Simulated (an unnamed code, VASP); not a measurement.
Fe3Co in VASP and in the unnamed code

```
CELL_PARAMETERS angstrom
3.82630 0.00000 0.00000
0.00000 3.82630 0.00000
0.00000 0.00000 2.68906
ATOMIC_POSITIONS crystal
Fe 0.50000 0.50000 0.00000
Fe 0.50000 0.00000 0.50000
Fe 0.00000 0.50000 0.50000
Co 0.00000 0.00000 0.00000
```

Alike in both runs: task single point; functional PBEsol; k mesh 10 × 10 × 14; occupations gaussian, width 0.1 eV; collinear spin.

|  | VASP | unnamed code |
| --- | --- | --- |
| version | VASP 6.6.1 | unnamed code |
| potentials or method | VASP PAW PBE potentials, release 64 (Fe, Co) | scalar-relativistic, plane waves, PAW |
| plane-wave cutoff (eV) | 520 | 420 |
| valence electrons in the cell | 33 | 65 |

```csv
,VASP,unnamed code,unnamed code less VASP
gap on the k mesh at the Fermi level (eV),none,none,-
net moment per atom (μB),2.12,2.11,-0.006
size of the moment on the site where the two differ most (μB),1.65,1.72,+0.078
```

VASP's potentials were made for PBE, not for PBEsol. Site moments also hang on the region over which each program counts them. A gap of «none» marks a metal or a gap that the smearing closes. With one functional, cell and mesh, what is left measures potentials, basis and numerics. VASP's potentials hold 33 valence electrons a cell and the unnamed code's 65, so a difference there can come from the potentials and not from the codes.

Run times:

- unnamed code: 47 s of wall time on 1 thread of an Intel Xeon Platinum 8488C (Sapphire Rapids), started by `dft run input.yaml --threads 1 --pin off --max-ram 2560MiB --backend cpu --events-out ev --progress --plain --runs-dir out`.

Each run was timed once on a shared host, so it is rough. A run may also have computed things that aren't shown. The unnamed code was a development build. These times show the scale of the cost.
